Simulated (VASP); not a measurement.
# SbAs in VASP: further runs, part 2 of 2

VASP 6.6.1. The steps go on from the part before.

### 4 Single point, PBE+D3(BJ)

INCAR

```
SYSTEM = SbAs
PREC     = Accurate       ! precision mode
ENCUT    = 400            ! plane-wave cutoff, eV
EDIFF    = 1E-6           ! SCF threshold, eV
ISMEAR   = 0              ! smearing method
SIGMA    = 0.02           ! smearing width, eV
LREAL    = .FALSE.        ! projectors in reciprocal space
LASPH    = .TRUE.         ! aspherical terms in the spheres
NELM     = 120            ! most SCF steps
ALGO     = Normal         ! electronic algorithm
ISIF     = 2              ! what is computed and relaxed
LWAVE    = .FALSE.        ! write WAVECAR
LCHARG   = .FALSE.        ! write CHGCAR
LDIPOL   = .TRUE.       
IDIPOL   = 3            
DIPOL    = 0.5 0.5 0.500
GGA      = PE             ! functional
IVDW     = 12             ! dispersion correction
NBANDS   = 12             ! bands
GGA_COMPAT= .FALSE.      
NELMDL   = -8
```

KPOINTS

```
regular mesh
0
G
  9 9 1
  0 0 0
```

POSCAR

```
SbAs
1.0
    3.8300000000      0.0000000000      0.0000000000
   -1.9150000000      3.3168772965      0.0000000000
    0.0000000000      0.0000000000     28.0000000000
As Sb
1 1
Direct
    0.3333333333      0.6666666667      0.5174464286
    0.6666666667      0.3333333333      0.4825535714
```

Potentials or basis: VASP PAW PBE potentials, release 64 (As, Sb).

Command:

```
> cat potpaw_PBE.64/As/POTCAR potpaw_PBE.64/Sb/POTCAR > POTCAR
> mpirun -np 1 vasp_std > vasp.out
```

OUTCAR:

```text
SYSTEM = SbAs
   PREC = Accurate
   ENCUT = 400
   EDIFF = 1E-6
   ISMEAR = 0
   LREAL = .FALSE.
   LASPH = .TRUE.
   NELM = 120
   ISIF = 2
   GGA = PE
   IVDW = 12
   NELMDL = -8
 IVDW          = 12

 ion  position               nearest neighbor table
   1  0.333  0.667  0.517-   2 2.42   2 2.42   2 2.42
   2  0.667  0.333  0.483-   1 2.42   1 2.42   1 2.42

  LATTYP: Found a hexagonal cell.
 ALAT       =     3.8300000000
 C/A-ratio  =     7.3107049608

  Lattice vectors:

 A1 = (   3.8300000000,   0.0000000000,   0.0000000000)
 A2 = (  -1.9150000000,   3.3168772965,   0.0000000000)
 A3 = (   0.0000000000,   0.0000000000,  28.0000000000)

Analysis of symmetry for initial positions (statically):
=====================================================================
 Subroutine PRICEL returns:
 Original cell was already a primitive cell.

 Routine SETGRP: Setting up the symmetry group for a
 hexagonal supercell.

 Subroutine GETGRP returns: Found  6 space group operations
 (whereof  6 operations were pure point group operations)
 out of a pool of 24 trial point group operations.

The static configuration has the point symmetry C_3v.

Analysis of symmetry for dynamics (positions and initial velocities):
=====================================================================
 Subroutine PRICEL returns:
 Original cell was already a primitive cell.

 Routine SETGRP: Setting up the symmetry group for a
 hexagonal supercell.

 Subroutine GETGRP returns: Found  6 space group operations
 (whereof  6 operations were pure point group operations)
 out of a pool of 24 trial point group operations.

The dynamic configuration has the point symmetry C_3v.

 Subroutine INISYM returns: Found  6 space group operations
 (whereof  6 operations are pure point group operations),
 and found     1 'primitive' translations

----------------------------------------------------------------------------------------

                                     Primitive cell

  volume of cell :     355.7019

  direct lattice vectors                    reciprocal lattice vectors
     3.830000000  0.000000000  0.000000000     0.261096606  0.150744196  0.000000000
    -1.915000000  3.316877296  0.000000000     0.000000000  0.301488391  0.000000000
     0.000000000  0.000000000 28.000000000     0.000000000  0.000000000  0.035714286

  length of vectors
     3.830000000  3.830000000 28.000000000     0.301488391  0.301488391  0.035714286

  position of ions in fractional coordinates (direct lattice)
     0.333333333  0.666666667  0.517446429
     0.666666667  0.333333333  0.482553571

  ion indices of the primitive-cell ions
   primitive index   ion index
                 1           1
                 2           2

----------------------------------------------------------------------------------------

 KPOINTS: regular mesh

Automatic generation of k-mesh.
 Grid dimensions read from file:
 generate k-points for:    9    9    1

 Generating k-lattice:

  Cartesian coordinates                     Fractional coordinates (reciprocal lattice)
     0.029010734  0.016749355  0.000000000     0.111111111  0.000000000  0.000000000
     0.000000000  0.033498710  0.000000000     0.000000000  0.111111111  0.000000000
     0.000000000  0.000000000  0.035714286     0.000000000  0.000000000  1.000000000

  Length of vectors
     0.033498710  0.033498710  0.035714286

  Shift w.r.t. Gamma in fractional coordinates (k-lattice)
     0.000000000  0.000000000  0.000000000
[... 24 lines left out ...]
   dimension x,y,z NGXF=    56 NGYF=   56 NGZF=  384
   ions per type =               1   1
   NGX,Y,Z   is equivalent  to a cutoff of  12.15, 12.15, 11.40 a.u.
   NGXF,Y,Z  is equivalent  to a cutoff of  24.31, 24.31, 22.80 a.u.
 SYSTEM =  SbAs
   PREC   = accura    normal or accurate (medium, high low for compatibility)
   ISTART =      0    job   : 0-new  1-cont  2-samecut
   ICHARG =      2    charge: 1-file 2-atom 10-const
   ISPIN  =      1    spin polarized calculation?
   LNONCOLLINEAR =      F non collinear calculations
   LSORBIT =      F    spin-orbit coupling
   LASPH  =      T    aspherical Exc in radial PAW
   ENCUT  =  400.0 eV  29.40 Ry    5.42 a.u.   6.25  6.25 45.66*2*pi/ulx,y,z
   NELM   =    120;   NELMIN=  2; NELMDL= -8     # of ELM steps
   EDIFF  = 0.1E-05   stopping-criterion for ELM
   LREAL  =      F    real-space projection
[... 7 lines left out ...]
   TEBEG  =    0.0;   TEEND  =   0.0 temperature during run
   PSTRESS=    0.0 pullay stress
   NELECT =      10.0000    total number of electrons
   NUPDOWN=      -1.0000    fix difference up-down
   EMIN   =  10.00;   EMAX   =-10.00  energy-range for DOS
   EFERMI =   0.00;   METHOD = LEGACY
   ISMEAR =     0;   SIGMA  =   0.02  broadening in eV -4-tet -1-fermi 0-gaus
   EFERMI_NEDOS =   21; number of points for ismear=-14 and -15
   IALGO  =     38    algorithm
   IMIX   =      4    mixing-type and parameters
     AMIX     =   0.40;   BMIX     =  1.00
     AMIX_MAG =   1.60;   BMIX_MAG =  1.00
  volume/ion in A,a.u.               =     177.85      1200.20
  Fermi-wavevector in a.u.,A,eV,Ry     =   0.497790  0.940687  3.371453  0.247795
  Thomas-Fermi vector in A             =   1.504447
   LORBIT       =      0    0 simple, 1 ext, 2 COOP (PROOUT), +10 PAW based schemes
   GGA     = PE    functional components
   LHFCALC =     F    Hartree Fock is set to
   AEXX    =    0.0000 exact exchange contribution
   IVDW    =    12    specifies the selected vdW correction
   LEPSILON=     F    determine dielectric tensor
   LRPA    =     F    only Hartree local field effects (RPA)
 non-spin polarized calculation
 Gauss-broadening in eV      SIGMA  =   0.02
  energy-cutoff  :      400.00
  volume of cell :      355.70
 maximum number of plane-waves:      6511
 NGX is ok and might be reduce to    28
   NGX = 13   NGY = 13   NGZ = 91

 number of electron      10.0000000 magnetization

 dipolmoment           0.000000      0.000000     -0.000005 electrons x Angstroem

 number of electron       9.9999999 magnetization

 dipolmoment           0.000000      0.000000      0.015908 electrons x Angstroem

 Free energy of the ion-electron system (eV)
  ---------------------------------------------------
  ext. energy  EPLUGINS =         0.00000000
  ---------------------------------------------------
  free energy    TOTEN  =        -6.98660314 eV

  energy without entropy =       -6.98496236  energy(sigma->0) =       -6.98578275

 E-fermi :  -2.9683     XC(G=0):  -1.8302

 val. band max:       -2.9710081856   @ k =   0.4444   0.0000   0.0000
 cond. band min:      -2.9655109004   @ k =   0.1111   0.1111   0.0000
 fundamental gap:      0.0054972852
 Fermi energy:        -2.9682587276

 k-point     1 :       0.0000    0.0000    0.0000
  band No.  band energies     occupation
      1     -17.9491      2.00000
      2      -9.2812      2.00000
      3      -5.5667      2.00000
      4      -5.5667      2.00000
      5      -3.6636      2.00000
      6      -2.8087      0.00000
      7      -0.9498      0.00000
      8      -0.9498      0.00000
      9       1.0253      0.00000
     10       1.4034      0.00000
     11       1.7413      0.00000
     12       2.0143      0.00000
[... 151 lines left out ...]
 k-point    12 :       0.3333    0.3333    0.0000
  band No.  band energies     occupation
      1     -15.0020      2.00000
      2     -13.6479      2.00000
      3      -9.4317      2.00000
      4      -5.5393      2.00000
      5      -5.0258      2.00000
      6      -0.7854      0.00000
      7       1.5919      0.00000
      8       1.7845      0.00000
      9       3.1281      0.00000
     10       3.1747      0.00000
     11       3.6053      0.00000
     12       4.5390      0.00000

------------------------ aborting loop because EDIFF is reached ----------------------------------------

 vacuum level on the upper side and lower side of the slab       (xc-potential included)         0.104        -0.118

 Edisp (eV)   -0.46065

 E8    (eV) :    -0.2203

  FORCE on cell =-STRESS in cart. coord.  units (eV):
  Direction    XX          YY          ZZ          XY          YZ          ZX
  --------------------------------------------------------------------------------------
  -------------------------------------------------------------------------------------
  Total       7.91054     7.91054     5.18670     0.00000    -0.00000     0.00000
  in kB      35.63122    35.63122    23.36231     0.00000    -0.00000     0.00000
  external pressure =       31.54 kB  Pullay stress =        0.00 kB

 VOLUME and BASIS-vectors are now :
 -----------------------------------------------------------------------------
  energy-cutoff  :      400.00
  volume of cell :      355.70
      direct lattice vectors                 reciprocal lattice vectors
     3.830000000  0.000000000  0.000000000     0.261096606  0.150744196  0.000000000
    -1.915000000  3.316877296  0.000000000     0.000000000  0.301488391  0.000000000
     0.000000000  0.000000000 28.000000000     0.000000000  0.000000000  0.035714286

 POSITION                                       TOTAL-FORCE (eV/Angst)
 -----------------------------------------------------------------------------------
     -0.00000      2.21125     14.48850        -0.000000      0.000000      5.316094
      1.91500      1.10563     13.51150         0.000000     -0.000000     -5.316094
 -----------------------------------------------------------------------------------
    total drift:                                0.000000     -0.000000     -0.000046

  FREE ENERGIE OF THE ION-ELECTRON SYSTEM (eV)
  ---------------------------------------------------
  free  energy   TOTEN  =        -7.4472508381 eV

  energy  without entropy=       -7.4456100508  energy(sigma->0) =       -7.44643044

 vacuum level on the upper side and lower side of the slab         1.726         1.499
```

Wall time 37 s (1 thread of Intel Xeon 6975P-C (Granite Rapids), shared host); peak memory 0.39 GiB.

Results:

| Item | Value |
| --- | --- |
| Free energy | -7.4473 eV |
| Largest force | 5.316 eV/Å |
| Band gap on the k mesh | zero (filled and empty bands overlap) |
| Dispersion energy per atom | -0.230 eV |

Forces in eV/Å, atoms in the order of the input:
```
As   0.000  0.000  5.316
Sb   0.000  0.000 -5.316
```

Caveat: spin-orbit coupling is left out, which moves the levels of the heavy elements.

### 5 Overview

```tsv
cell	gap on the mesh (eV)	largest force (eV/Å)
as given, atomic positions A	none	3.07
as given, atomic positions B	none	3.34
as given, atomic positions C	none	5.32
```

Alike in all rows: task single point; level PBE+D3(BJ); potentials or basis VASP PAW PBE potentials, release 64 (As, Sb); no spin polarisation; k mesh 9 × 9 × 1; cutoff (eV) 400; smearing gaussian 0.02 eV.

Caveats: spin-orbit coupling is left out, which moves the levels of the heavy elements.

Absolute energies hang on the potentials; compare differences alone.

The gap in the log of VASP goes by the Fermi energy; the results here count the filled bands.